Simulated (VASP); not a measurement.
Runs of VASP 6.6.1 on Al2BiSb. The structure is that of space group P-4m2 (No. 115), or close to it. The cells are those of the table. 

```csv
level,potentials or basis,cell,cutoff (eV),smearing,second run,gap on the mesh (eV),pressure (GPa),largest force (eV/Å)
PBE,"VASP PAW PBE potentials, release 64 (Sb_d_GW, Al, Bi_d)","a = 4.302, b = 4.302, c = 6.261 Å, 4 atoms",500,fermi-dirac 0.02 eV,valence_matched,(c),4.7,0.03
r2SCAN,"VASP PAW PBE potentials, release 64 (Sb, Al, Bi_d)","a = 4.488, b = 4.435, c = 6.261 Å, 4 atoms",520,gaussian 0.01 eV,-,0.86,(a),0.03
PBE,"VASP PAW PBE potentials, release 64 (Sb, Al, Bi_d)","a = 4.488, b = 4.435, c = 6.261 Å, 4 atoms",520,fermi-dirac 0.02 eV,-,0.39,0.7,0.01
PBE,"VASP PAW PBE potentials, release 64 (Sb, Al, Bi_d)","a = 4.302, b = 4.302, c = 6.261 Å, 4 atoms",520,fermi-dirac 0.02 eV,-,0.64,(b),0.01
PBE,"VASP PAW PBE potentials, release 64 (Sb_d_GW, Al, Bi_d)","a = 4.488, b = 4.435, c = 6.261 Å, 4 atoms",500,fermi-dirac 0.02 eV,valence_matched,0.39,0.6,0.03
```

Alike in all rows: task single point; no spin polarisation; k mesh 6 × 6 × 4.

Estimate the missing entries.

(a) -0.6; (b) 4.8; (c) 0.66.

Caveats: spin-orbit coupling is left out, which moves the levels of the heavy elements; the PAW data sets were made with another functional, which shifts forces and pressure a little (some runs).

A k mesh can miss the band edges, and the runs leave out spin-orbit coupling on Bi, Sb.

The runs don't all hold the same shells in valence.

Wall-clock times with 4 atoms in the input: PBE single point (4 runs), 33 to 80 s each; r2SCAN single point, 4.4 min. They ran on one MPI rank of AMD EPYC 9R45 (Zen 5) or Intel Xeon 6975P-C (Granite Rapids). Launch command: `mpirun -np 1 vasp_std > vasp.out`. This isn't a like-for-like benchmark. The hosts were shared with other jobs, which can slow a run.
